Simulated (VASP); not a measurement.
# NbAs (I4_1md) in VASP: notebook

Runs on NbAs. Level: PBE. Tasks: single point, electric field gradients.

All numbers are computed with VASP 6.6.1; they aren't measurements. Logs are shortened: lines on timing, memory, paths and dates and some standing lists are left out, and cuts for length are marked.

## (1) The cell of the first run

The structure is tetragonal, space group I4_1md (No. 109). The conventional cell has a = 3.452 Å, b = 3.452 Å, c = 11.680 Å, α = 90.00°, β = 90.00°, γ = 90.00°. Within 3.5 Å of Nb (site symmetry 2mm) lie 6 As at 2.60 to 2.63 Å and 8 Nb at 3.39 to 3.45 Å. As (site symmetry 2mm) has 6 Nb at 2.60 to 2.63 Å and 8 As at 3.39 to 3.45 Å within 3.5 Å.

## (2) Single point, PBE

Contents of POSCAR:

```
NbAs
1.0
   -1.7258500000      1.7258500000      5.8400000000
    1.7258500000     -1.7258500000      5.8400000000
    1.7258500000      1.7258500000     -5.8400000000
Nb As
2 2
Direct
    0.7500000000      0.7500000000      0.0000000000
    0.5000000000      0.0000000000      0.5000000000
    0.1660000000      0.1660000000      0.0000000000
    0.9160000000      0.4160000000      0.5000000000
```

Contents of INCAR.step1:

```
SYSTEM = NbAs
ALGO = Normal
EDIFF = 1E-6
ENCUT = 520
GGA = PE
ISIF = 2
ISMEAR = -1
LASPH = .True.
LCHARG = .True.
LMAXMIX = 4
LREAL = .False.
LWAVE = .False.
NBANDS = 26
NELM = 100
PREC = Accurate
SIGMA = 0.08
```

Contents of KPOINTS.step1:

```
k-points
0
Gamma
  15 15 15
  0 0 0
```

Contents of INCAR.step2:

```
SYSTEM = NbAs
ALGO = Normal
EDIFF = 1E-6
ENCUT = 520
GGA = PE
ICHARG = 11
ISIF = 2
ISMEAR = -5
LASPH = .True.
LCHARG = .False.
LMAXMIX = 4
LORBIT = 11
LREAL = .False.
LWAVE = .False.
NEDOS = 1001
NELM = 100
PREC = Accurate
SIGMA = 0.08
```

Contents of KPOINTS.step2:

```
k-points
0
Gamma
  23 23 23
  0 0 0
```

Potentials or basis: VASP PAW PBE potentials, release 64 (Nb_sv, As).

Command:

```console
$ cat potpaw_PBE.64/Nb_sv/POTCAR potpaw_PBE.64/As/POTCAR > POTCAR
$ cp INCAR.step1 INCAR
$ cp KPOINTS.step1 KPOINTS
$ mpirun -np 1 vasp_std > vasp.out
$ cp INCAR.step2 INCAR
$ cp KPOINTS.step2 KPOINTS
$ mpirun -np 1 vasp_std > vasp.out
```

OUTCAR:

```text
SYSTEM = NbAs
   EDIFF = 1E-6
   ENCUT = 520
   GGA = PE
   ICHARG = 11
   ISIF = 2
   ISMEAR = -5
   LASPH = .True.
   LORBIT = 11
   LREAL = .False.
   NELM = 100
   PREC = Accurate

 ion  position               nearest neighbor table
   1  0.750  0.750  0.000-   4 2.60   4 2.60   3 2.63   3 2.63   3 2.63   3 2.63
   2  0.500  0.000  0.500-   3 2.60   3 2.60   4 2.63   4 2.63   4 2.63   4 2.63
   3  0.166  0.166  0.000-   2 2.60   2 2.60   1 2.63   1 2.63   1 2.63   1 2.63
   4  0.916  0.416  0.500-   1 2.60   1 2.60   2 2.63   2 2.63   2 2.63   2 2.63

  LATTYP: Found a body centered tetragonal cell.
 ALAT       =     3.4517000000
 C/A-ratio  =     3.3838398470

  Lattice vectors:

 A1 = (  -1.7258500000,   1.7258500000,   5.8400000000)
 A2 = (   1.7258500000,  -1.7258500000,   5.8400000000)
 A3 = (   1.7258500000,   1.7258500000,  -5.8400000000)

Analysis of symmetry for initial positions (statically):
=====================================================================
 Subroutine PRICEL returns:
 Original cell was already a primitive cell.

 Routine SETGRP: Setting up the symmetry group for a
 body centered tetragonal supercell.

 Subroutine GETGRP returns: Found  8 space group operations
 (whereof  4 operations were pure point group operations)
 out of a pool of 16 trial point group operations.

The static configuration has the point symmetry C_2v.
 The point group associated with its full space group is C_4v.

Analysis of symmetry for dynamics (positions and initial velocities):
=====================================================================
 Subroutine PRICEL returns:
 Original cell was already a primitive cell.

 Routine SETGRP: Setting up the symmetry group for a
 body centered tetragonal supercell.

 Subroutine GETGRP returns: Found  8 space group operations
 (whereof  4 operations were pure point group operations)
 out of a pool of 16 trial point group operations.

The dynamic configuration has the point symmetry C_2v.
 The point group associated with its full space group is C_4v.

 Subroutine INISYM returns: Found  8 space group operations
 (whereof  4 operations are pure point group operations),
 and found     1 'primitive' translations

----------------------------------------------------------------------------------------

                                     Primitive cell

  volume of cell :      69.5791

  direct lattice vectors                    reciprocal lattice vectors
    -1.725850000  1.725850000  5.840000000     0.000000000  0.289712316  0.085616438
     1.725850000 -1.725850000  5.840000000     0.289712316  0.000000000  0.085616438
     1.725850000  1.725850000 -5.840000000     0.289712316  0.289712316  0.000000000

  length of vectors
     6.329511549  6.329511549  6.329511549     0.302098329  0.302098329  0.409715086

  position of ions in fractional coordinates (direct lattice)
     0.750000000  0.750000000  0.000000000
     0.500000000  0.000000000  0.500000000
     0.166000000  0.166000000  0.000000000
     0.916000000  0.416000000  0.500000000

  ion indices of the primitive-cell ions
   primitive index   ion index
                 1           1
                 2           2
                 3           3
                 4           4

----------------------------------------------------------------------------------------

 KPOINTS: k-points

Automatic generation of k-mesh.
 Grid dimensions read from file:
 generate k-points for:   23   23   23

 Generating k-lattice:

  Cartesian coordinates                     Fractional coordinates (reciprocal lattice)
     0.000000000  0.012596188  0.003722454     0.043478261 -0.000000000  0.000000000
     0.012596188  0.000000000  0.003722454    -0.000000000  0.043478261  0.000000000
     0.012596188  0.012596188  0.000000000     0.000000000  0.000000000  0.043478261

  Length of vectors
     0.013134710  0.013134710  0.017813699

  Shift w.r.t. Gamma in fractional coordinates (k-lattice)
     0.000000000  0.000000000  0.000000000

 TETIRR: Found  15443 inequivalent tetrahedra from    73002

 Subroutine IBZKPT returns following result:
 ===========================================

 Found    936 irreducible k-points:

 Following reciprocal coordinates:
            Coordinates               Weight
  0.000000  0.000000  0.000000      1.000000
  0.043478  0.000000  0.000000      8.000000
  0.086957 -0.000000  0.000000      8.000000
  0.130435 -0.000000  0.000000      8.000000
  0.173913 -0.000000  0.000000      8.000000
  0.217391  0.000000  0.000000      8.000000
[... 16 lines left out ...]
  0.478261  0.043478  0.000000     16.000000
 -0.478261  0.043478  0.000000     16.000000
 [... further k-points ...]
   k-points           NKPTS =    936   k-points in BZ     NKDIM =    936   number of bands    NBANDS=     22
   number of dos      NEDOS =   1001   number of ions     NIONS =      4
   total plane-waves  NPLWV = 110592
   dimension x,y,z NGX =    48 NGY =   48 NGZ =   48
   dimension x,y,z NGXF=    96 NGYF=   96 NGZF=   96
   ions per type =               2   2
   NGX,Y,Z   is equivalent  to a cutoff of  12.61, 12.61, 12.61 a.u.
   NGXF,Y,Z  is equivalent  to a cutoff of  25.21, 25.21, 25.21 a.u.
 SYSTEM =  NbAs
   PREC   = accura    normal or accurate (medium, high low for compatibility)
   ISTART =      0    job   : 0-new  1-cont  2-samecut
   ICHARG =     11    charge: 1-file 2-atom 10-const
   ISPIN  =      1    spin polarized calculation?
   LNONCOLLINEAR =      F non collinear calculations
   LSORBIT =      F    spin-orbit coupling
   LASPH  =      T    aspherical Exc in radial PAW
   ENCUT  =  520.0 eV  38.22 Ry    6.18 a.u.  11.77 11.77 11.77*2*pi/ulx,y,z
   NELM   =    100;   NELMIN=  2; NELMDL=  0     # of ELM steps
   EDIFF  = 0.1E-05   stopping-criterion for ELM
   LREAL  =      F    real-space projection
   EDIFFG = 0.1E-04   stopping-criterion for IOM
   NSW    =      0    number of steps for IOM
   IBRION =     -1    ionic relax: 0-MD 1-quasi-New 2-CG
   NFREE  =      0    steps in history (QN), initial steepest desc. (CG)
   ISIF   =      2    stress and relaxation
   ISYM   =      2    0-nonsym 1-usesym 2-fastsym
   POTIM  = 0.5000    time-step for ionic-motion
   TEBEG  =    0.0;   TEEND  =   0.0 temperature during run
   PSTRESS=    0.0 pullay stress
   NELECT =      36.0000    total number of electrons
   NUPDOWN=      -1.0000    fix difference up-down
   EMIN   =  10.00;   EMAX   =-10.00  energy-range for DOS
   EFERMI =   0.00;   METHOD = LEGACY
   ISMEAR =    -5;   SIGMA  =   0.08  broadening in eV -4-tet -1-fermi 0-gaus
   EFERMI_NEDOS =   21; number of points for ismear=-14 and -15
   IALGO  =     38    algorithm
   IMIX   =      4    mixing-type and parameters
     AMIX     =   0.40;   BMIX     =  1.00
     AMIX_MAG =   1.60;   BMIX_MAG =  1.00
  volume/ion in A,a.u.               =      17.39       117.39
  Fermi-wavevector in a.u.,A,eV,Ry     =   1.314264  2.483599 23.501213  1.727290
  Thomas-Fermi vector in A             =   2.444529
   LORBIT       =     11    0 simple, 1 ext, 2 COOP (PROOUT), +10 PAW based schemes
   GGA     = PE    functional components
   LHFCALC =     F    Hartree Fock is set to
   AEXX    =    0.0000 exact exchange contribution
   IVDW    =     0    specifies the selected vdW correction
   LEPSILON=     F    determine dielectric tensor
   LRPA    =     F    only Hartree local field effects (RPA)
 non-spin polarized calculation
 Fermi weights with tetrahedron method with Bloechl corrections
  energy-cutoff  :      520.00
  volume of cell :       69.58
 maximum number of plane-waves:      1900

 number of electron      35.9999999 magnetization

 Free energy of the ion-electron system (eV)
  ---------------------------------------------------
  ext. energy  EPLUGINS =         0.00000000
  ---------------------------------------------------
  free energy    TOTEN  =       -32.51303834 eV

  energy without entropy =      -32.51303834  energy(sigma->0) =      -32.51303834

 E-fermi :   9.6706     XC(G=0): -11.8492

 val. band max:        9.7492236546   @ k =  -0.3478   0.4348   0.3478
 cond. band min:       9.6229558268   @ k =  -0.2174   0.2609   0.2174
 fundamental gap:     -0.1262678278
 Fermi energy:         9.6705815853

 k-point     1 :       0.0000    0.0000    0.0000
  band No.  band energies     occupation
      1     -45.4826      2.00000
      2     -45.4542      2.00000
      3     -21.7021      2.00000
      4     -21.5934      2.00000
      5     -21.5934      2.00000
      6     -21.4347      2.00000
[... 14 lines left out ...]
     21      12.0775      0.00000
     22      12.6566      0.00000

 k-point     2 :       0.0435    0.0000    0.0000
  band No.  band energies     occupation
      1     -45.4823      2.00000
      2     -45.4541      2.00000
      3     -21.7007      2.00000
      4     -21.5972      2.00000
      5     -21.5930      2.00000
      6     -21.4386      2.00000
[... 14 lines left out ...]
     21      12.0411      0.00000
     22      12.5959      0.00000

 k-point     3 :       0.0870   -0.0000    0.0000
  band No.  band energies     occupation
      1     -45.4814      2.00000
      2     -45.4537      2.00000
      3     -21.6969      2.00000
      4     -21.6082      2.00000
      5     -21.5920      2.00000
      6     -21.4496      2.00000
[... 14 lines left out ...]
     21      11.9317      0.00000
     22      12.4921      0.00000

 k-point     4 :       0.1304   -0.0000    0.0000
  band No.  band energies     occupation
      1     -45.4799      2.00000
      2     -45.4532      2.00000
      3     -21.6917      2.00000
      4     -21.6246      2.00000
      5     -21.5904      2.00000
      6     -21.4664      2.00000
[... 14 lines left out ...]
     21      11.6846      0.00000
     22      12.4254      0.00000

 k-point     5 :       0.1739   -0.0000    0.0000
  band No.  band energies     occupation
      1     -45.4779      2.00000
      2     -45.4525      2.00000
      3     -21.6888      2.00000
      4     -21.6418      2.00000
      5     -21.5883      2.00000
      6     -21.4874      2.00000
[... 14 lines left out ...]
     21      11.4106      0.00000
     22      12.3498      0.00000

 k-point     6 :       0.2174    0.0000    0.0000
  band No.  band energies     occupation
      1     -45.4756      2.00000
      2     -45.4518      2.00000
      3     -21.6980      2.00000
      4     -21.6487      2.00000
      5     -21.5858      2.00000
      6     -21.5106      2.00000
[... 14 lines left out ...]
     21      11.1932      0.00000
     22      12.1185      0.00000

 k-point     7 :       0.2609   -0.0000    0.0000
  band No.  band energies     occupation
      1     -45.4731      2.00000
      2     -45.4511      2.00000
      3     -21.7206      2.00000
      4     -21.6434      2.00000
      5     -21.5832      2.00000
      6     -21.5338      2.00000
[... 324 lines left out ...]
      6     -21.5641      2.00000
[... 14 lines left out ...]
     21      11.2200      0.00000
     22      11.9880      0.00000

 k-point    21 :       0.3913    0.0435   -0.0000
  band No.  band energies     occupation
      1     -45.4655      2.00000
      2     -45.4499      2.00000
      3     -21.7912      2.00000
      4     -21.6321      2.00000
      5     -21.5807      2.00000
      6     -21.5666      2.00000
[... 14 lines left out ...]
     21      11.3971      0.00000
     22      12.0552      0.00000

 k-point    22 :       0.4348    0.0435    0.0000
  band No.  band energies     occupation
      1     -45.4640      2.00000
      2     -45.4496      2.00000
      3     -21.8058      2.00000
      4     -21.6381      2.00000
      5     -21.5796      2.00000
      6     -21.5643      2.00000
[... 14 lines left out ...]
     21      11.6147      0.00000
     22      12.0487      0.00000

 k-point    23 :       0.4783    0.0435    0.0000
  band No.  band energies     occupation
      1     -45.4633      2.00000
      2     -45.4495      2.00000
      3     -21.8133      2.00000
      4     -21.6421      2.00000
      5     -21.5789      2.00000
      6     -21.5626      2.00000
[... 14 lines left out ...]
     21      11.9302      0.00000
     22      12.2446      0.00000

 k-point    24 :      -0.4783    0.0435    0.0000
  band No.  band energies     occupation
      1     -45.4635      2.00000
      2     -45.4493      2.00000
      3     -21.8132      2.00000
      4     -21.6421      2.00000
      5     -21.5789      2.00000
      6     -21.5641      2.00000
[... 14 lines left out ...]
     21      11.7798      0.00000
     22      12.0355      0.00000

 [... further k-points ...]

------------------------ aborting loop because EDIFF is reached ----------------------------------------

  FORCE on cell =-STRESS in cart. coord.  units (eV):
  Direction    XX          YY          ZZ          XY          YZ          ZX
  --------------------------------------------------------------------------------------
  -------------------------------------------------------------------------------------
  Total        1.2933768      1.2933768      1.5925390      0.0000000      0.0000000      0.0000000
  in kB       29.7821954     29.7821954     36.6709123      0.0000000      0.0000000      0.0000000
  external PRESSURE =      32.0784343 kB  Pullay stress =       0.0000000 kB

 VOLUME and BASIS-vectors are now :
 -----------------------------------------------------------------------------
  energy-cutoff  :      520.00
  volume of cell :       69.58
      direct lattice vectors                 reciprocal lattice vectors
    -1.725850000  1.725850000  5.840000000     0.000000000  0.289712316  0.085616438
     1.725850000 -1.725850000  5.840000000     0.289712316  0.000000000  0.085616438
     1.725850000  1.725850000 -5.840000000     0.289712316  0.289712316  0.000000000

 POSITION                                       TOTAL-FORCE (eV/Angst)
 -----------------------------------------------------------------------------------
      0.00000      0.00000      8.76000        -0.000000     -0.000000     -0.299537
      0.00000      1.72585      0.00000        -0.000000     -0.000000     -0.299537
      0.00000      0.00000      1.93888         0.000000     -0.000000      0.299537
      0.00000      1.72585      4.85888        -0.000000      0.000000      0.299537
 -----------------------------------------------------------------------------------
    total drift:                               -0.000000     -0.000000      0.000328

  FREE ENERGIE OF THE ION-ELECTRON SYSTEM (eV)
  ---------------------------------------------------
  free  energy   TOTEN  =       -32.5130383429 eV

  energy  without entropy=      -32.5130383429  energy(sigma->0) =      -32.51303834

 total charge

# of ion       s       p       d       tot
------------------------------------------
    1        2.148   6.013   2.483  10.644
    2        2.148   6.013   2.483  10.644
    3        1.199   1.645   0.075   2.920
    4        1.199   1.645   0.075   2.920
--------------------------------------------------
tot          6.695  15.317   5.116  27.128
```

Run time: 71 min. Hardware: 1 thread of Intel Xeon 6975P-C (Granite Rapids), shared host; peak memory 1.4 GiB.

Results:

```
Valence electrons inside the program's atomic spheres : Nb 10.64; As 2.92
```

Levels at points of the mesh, in eV from the Fermi level:
| k point | band 16 | band 17 | band 18 | band 19 | band 20 | band 21 |
| --- | --- | --- | --- | --- | --- | --- |
| (0.00, 0.00, 0.00) | -1.70 | -1.41 | -1.41 | 0.70 | 1.27 | 2.41 |

[end of part 1 of 2]
